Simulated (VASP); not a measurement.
## TiCo: single point with PBEsol

The system is TiCo.

```
CELL_PARAMETERS angstrom
2.93787 0.00000 0.00000
0.00000 2.93787 0.00000
0.00000 0.00000 2.93979
ATOMIC_POSITIONS crystal
Ti 0.50000 0.50000 0.50000
Co 0.00000 0.00000 0.00000
```

| Quantity | Value |
| --- | --- |
| Program | VASP 6.6.1 |
| Task | single point |
| Functional | PBEsol |
| Potentials or basis | VASP PAW PBE potentials, release 64 (Ti_sv, Co) |
| Cutoff | 600 eV |
| k mesh | 14 × 14 × 14 |
| Occupations | gaussian, width 0.1 eV |
| Spin | collinear spin, ferromagnetic start |
| Starting moments | [0.0, 0.68] μB |
| Dipole correction | no |
| Further INCAR settings | ALGO = Normal; EDIFF = 1e-06; NBANDS = 22 |

```yaml
Pressure: -0.5 GPa
Net_moment: 0.58 μB per cell
Site_moments: Ti -0.01; Co +0.61 μB
Valence_electrons_inside_the_program's_atomic_spheres: Ti 10.36; Co 8.38
```

Levels at points of the mesh, in eV from the Fermi level:
Spin up:
```csv
k point,band 9,band 10,band 11,band 12,band 13,band 14
"(0.00, 0.00, 0.00)",-1.80,-1.80,0.60,0.61,2.85,2.85
"(0.50, 0.00, 0.00)",-1.90,-1.39,-0.85,-0.29,0.65,0.65
"(0.50, 0.50, 0.00)",-1.18,-0.54,0.68,0.68,1.20,2.65
"(0.00, 0.00, 0.50)",-1.90,-1.39,-0.86,-0.30,0.65,0.65
"(0.50, 0.00, 0.50)",-1.18,-0.55,0.68,0.68,1.19,2.65
"(0.50, 0.50, 0.50)",-2.26,-2.26,-1.15,-1.15,3.35,3.35
```
Spin down:
| k point | band 7 | band 8 | band 9 | band 10 | band 11 | band 12 | band 13 | band 14 |
| --- | --- | --- | --- | --- | --- | --- | --- | --- |
| (0.00, 0.00, 0.00) | -3.88 | -1.43 | -1.43 | -1.42 | 0.95 | 0.96 | 2.93 | 2.93 |
| (0.50, 0.00, 0.00) | -2.24 | -1.50 | -1.49 | -0.96 | -0.91 | 0.43 | 0.66 | 0.67 |
| (0.50, 0.50, 0.00) | -2.47 | -2.47 | -0.27 | 0.11 | 0.69 | 0.69 | 1.33 | 2.79 |
| (0.00, 0.00, 0.50) | -2.24 | -1.49 | -1.49 | -0.96 | -0.91 | 0.43 | 0.67 | 0.67 |
| (0.50, 0.00, 0.50) | -2.46 | -2.46 | -0.28 | 0.11 | 0.69 | 0.69 | 1.32 | 2.79 |
| (0.50, 0.50, 0.50) | -2.44 | -2.25 | -2.24 | -2.24 | -0.24 | -0.24 | 3.32 | 3.32 |

Run time: 7.3 min on 1 thread of Oxide Virtual Turin-like Processor (shared host), peak memory 0.36 GiB.

Caveat: the PAW data sets were made with another functional, which shifts forces and pressure a little.
